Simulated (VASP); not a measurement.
A run of VASP 6.6.1 is set up as follows.

The input INCAR:

```
PREC     = Accurate       # precision mode
ENCUT    = 520            # plane-wave cutoff, eV
EDIFF    = 1E-6           # SCF threshold, eV
ISMEAR   = 0              # smearing method
SIGMA    = 0.05           # smearing width, eV
LREAL    = False          # projectors in reciprocal space
LASPH    = True           # aspherical terms in the spheres
NELM     = 100            # most SCF steps
ALGO     = Normal         # electronic algorithm
ISIF     = 2              # what is computed and relaxed
LWAVE    = False          # write WAVECAR
LCHARG   = False          # write CHGCAR
LDIPOL   = True         
IDIPOL   = 3            
DIPOL    = 0.5 0.5 0.500
GGA      = PE             # functional
IBRION   = 2              # ionic algorithm
NSW      = 80             # ionic steps
EDIFFG   = -0.02          # ionic threshold
KPAR     = 2
```

KPOINTS

```
Automatic mesh
0
Gamma
  7 7 1
```

POSCAR

```
Ga5P6
1.0
    3.8926748890      0.0000000000      0.0000000000
    0.0000000000      3.8926748890      0.0000000000
    0.0000000000      0.0000000000     28.7626840549
P Ga
6 5
Direct
    0.0000000000      0.5000000000      0.2607545244
    0.5000000000      0.0000000000      0.3564527146
    0.0000000000      0.5000000000      0.4521509049
    0.5000000000      0.0000000000      0.5478490951
    0.0000000000      0.5000000000      0.6435472854
    0.5000000000      0.0000000000      0.7392454756
    0.5000000000      0.5000000000      0.3086036195
    0.0000000000      0.0000000000      0.4043018097
    0.5000000000      0.5000000000      0.5000000000
    0.0000000000      0.0000000000      0.5956981903
    0.5000000000      0.5000000000      0.6913963805
```

Potentials or basis: VASP PAW PBE potentials, release 64 (P, Ga_d).

Run with:

```bash
$ cat potpaw_PBE.64/P/POTCAR potpaw_PBE.64/Ga_d/POTCAR > POTCAR
$ mpirun -np 2 vasp_std > vasp.out
```

**Question.** Predict the band gap on the k mesh.

**Answer.** Zero (an odd number of electrons rules out a gap without spin polarisation).

**Question.** What does it give for the energy gained by relaxing?

**Answer.** 1.8 meV/atom.

Forces in eV/Å, atoms in the order of the input:
```
P    0.000  0.000  0.003
P    0.000  0.000 -0.001
P    0.000  0.000 -0.005
P    0.000  0.000  0.005
P    0.000  0.000  0.001
P    0.000  0.000 -0.003
Ga   0.000  0.000  0.006
Ga   0.000  0.000 -0.018
Ga   0.000  0.000  0.000
Ga   0.000  0.000  0.018
Ga   0.000  0.000 -0.006
```

Caveat: an odd number of electrons without spin polarisation forces a metal; a magnetic or distorted state may lie lower.

The PBE relaxation behind this (11 atoms in its input) took 7.4 min (wall time) on 2 MPI ranks of Intel Xeon 6975P-C (Granite Rapids). The host was shared, so the time is rough.
